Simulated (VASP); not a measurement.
A run of VASP 6.6.1:

File POSCAR:

```
PbS
1.0
    0.0000000000      2.9872326762      2.9872326762
    2.9872326762      0.0000000000      2.9872326762
    2.9872326762      2.9872326762      0.0000000000
Pb S
1 1
Direct
    0.0000000000      0.0000000000      0.0000000000
    0.5000000000      0.5000000000      0.5000000000
```

INCAR.step1

```
PREC = Accurate ; ENCUT = 520
EDIFF = 1E-5 ; ISMEAR = 0
SIGMA = 0.01 ; LREAL = False
LASPH = True ; NELM = 100
ALGO = Normal ; ISIF = 2
LWAVE = True ; GGA = PE
NBANDS = 17
```

File INCAR.step2:

```
PREC = Accurate ; ENCUT = 520
EDIFF = 1E-6 ; ISMEAR = 0
SIGMA = 0.01 ; LREAL = False
LASPH = True ; NELM = 100
ALGO = Normal ; ISIF = 2
LWAVE = False ; LCHARG = True
GGA = PE ; LHFCALC = True
HFSCREEN = 0.2079 ; PRECFOCK = Normal
LELF = True ; LVHAR = True
ISTART = 1 ; NBANDS = 17
```

The input KPOINTS:

```
regular mesh
0
Gamma
  6 6 6
```

Potentials or basis: VASP PAW PBE potentials, release 64 (Pb_d, S).

Run with:

```console
$ cat potpaw_PBE.64/Pb_d/POTCAR potpaw_PBE.64/S/POTCAR > POTCAR
$ cp INCAR.step1 INCAR
$ mpirun -np 1 vasp_std > vasp.out
$ cp INCAR.step2 INCAR
$ mpirun -np 1 vasp_std > vasp.out
```

Hardware: 1 thread of Intel(R) Xeon(R) Platinum 8375C CPU @ 2.90GHz (Ice Lake), on a shared host.

Q: How long does it take, and how much memory?

A: It took 60 min on 1 thread of Intel(R) Xeon(R) Platinum 8375C CPU @ 2.90GHz (Ice Lake), on a shared host, peak memory 0.3 GiB. Counts: k points 16.
